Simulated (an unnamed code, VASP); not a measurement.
## One calculation of K, two programs

File INCAR:

```
PREC = Accurate
ENCUT = 500
EDIFF = 1E-7
ISMEAR = 0
SIGMA = 0.1
LREAL = F
LASPH = T
NELM = 120
ALGO = Normal
ISIF = 3
LWAVE = F
LCHARG = F
GGA = PE
IBRION = 2
NSW = 80
EDIFFG = -0.05
GGA_COMPAT = F
NELMIN = 4
```

Contents of KPOINTS:

```
regular mesh
0
Gamma
  8 8 8
```

The input POSCAR:

```
K
1.0
   -1.9887329581      1.9887329581      1.8593763380
    1.9887329581     -1.9887329581      1.8593763380
    1.9887329581      1.9887329581     -1.8593763380
K
1
Direct
    0.0000000000      0.0000000000      0.0000000000
```

Input for the unnamed code:

```yaml
crystal:
  lattice:
    - [-1.9887329581, 1.9887329581, 1.859376338]
    - [1.9887329581, -1.9887329581, 1.859376338]
    - [1.9887329581, 1.9887329581, -1.859376338]
  atoms:
    - { symbol: K, position: [0.0, 0.0, 0.0] }
basis:
  ecutwfc: 420
kpoints:
  mp_grid: { grid: [8, 8, 8] }
hamiltonian:
  xc: pbe
scf:
  occupations: { method: gaussian, width: 0.1 }
output:
  forces: true
  stress: true
  eigenvalues: true
relax:
  adjacent_minimum: "off"
  f_tol: 0.05
  max_steps: 60
  cell: { stress_tol: 0.5 }
```

Alike in both runs: task relaxation of cell and atoms; functional PBE; k mesh 8 × 8 × 8; occupations gaussian, width 0.1 eV; no spin polarisation.

|  | VASP | unnamed code |
| --- | --- | --- |
| version | VASP 6.6.1 | unnamed code |
| potentials or method | VASP PAW PBE potentials, release 64 (K_sv) | scalar-relativistic, plane waves, PAW |
| plane-wave cutoff (eV) | 500 | 420 |
| valence electrons in the cell | 9 | 9 |

VASP gave:

| Quantity | Value |
| --- | --- |
| gap on the k mesh at the Fermi level, each at its own relaxed structure (eV) | none |
| relaxed volume (Å³/atom) | 70.59 |
| relaxed length of the cell vector where the two differ most in proportion (Å) | 4.513 |

Which values does the unnamed code return?

gap on the k mesh at the Fermi level, each at its own relaxed structure (eV): none; relaxed volume (Å³/atom): 73.30; relaxed length of the cell vector where the two differ most in proportion (Å): 4.571.

A gap of «none» marks a metal or a gap that the smearing closes.

Noted on VASP's run: the volume moved by over 15 %.

Time and hardware:

- unnamed code: 27 s of wall time on 1 thread (processor not recorded), started by `dft run input.yaml --threads 1 --pin off --max-ram 1331MiB --backend cpu --events-out ev --progress --plain --runs-dir out`.

Each run was timed once on a host shared with other jobs, which can slow it. The unnamed code's time covers its whole relaxation, of 12 steps. The unnamed code was a development build. These times show the scale of the cost.
